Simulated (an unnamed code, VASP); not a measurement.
**One calculation of SnH3Au, two programs**

```
CELL_PARAMETERS angstrom
4.10681 0.00000 0.00000
0.00000 4.10681 0.00000
0.00000 0.00000 4.10681
ATOMIC_POSITIONS crystal
Au 0.00000 0.00000 0.00000
Sn 0.50000 0.50000 0.50000
H 0.50000 0.50000 0.00000
H 0.50000 0.00000 0.50000
H 0.00000 0.50000 0.50000
```

Alike in both runs: task single point; functional PBEsol; k mesh 4 × 4 × 4; occupations gaussian, width 0.05 eV; no spin polarisation.

```csv
,VASP,unnamed code
version,VASP 6.6.1,unnamed code
potentials or method,"VASP PAW PBE potentials, release 64 (Au, Sn_d, H)","scalar-relativistic, plane waves, PAW"
plane-wave cutoff (eV),500,420
valence electrons in the cell,28,36
```

|  | VASP | unnamed code | unnamed code less VASP |
| --- | --- | --- | --- |
| gap on the k mesh at the Fermi level (eV) | none | none | - |
| pressure (GPa) | -7.0 | -6.8 | +0.14 |

VASP's potentials were made for PBE, not for PBEsol. A gap of «none» marks a metal or a gap that the smearing closes. VASP's potentials hold 28 valence electrons a cell and the unnamed code's 36, so a difference there can come from the potentials and not from the codes.

The k mesh is coarse, so the values compare programs but aren't converged. Neither program's run includes spin-orbit coupling.

Time and hardware:

|  | VASP | unnamed code |
| --- | --- | --- |
| wall time | not given | 2.7 s |
| run on | 1 core | 1 thread |
| processor | Intel Xeon Platinum 8259CL (Skylake/Cascade Lake) | Arm Neoverse N1 |
| launch command | `mpirun -np 1 vasp_std > vasp.out` | `dft run input.yaml --threads 1 --pin off --max-ram 1228MiB --backend cpu --events-out ev --progress --plain --runs-dir out` |

Each time is that of a single run on a shared host, so it is rough. A time includes anything else that the run computed. The unnamed code was a development build. These times show the scale of the cost.
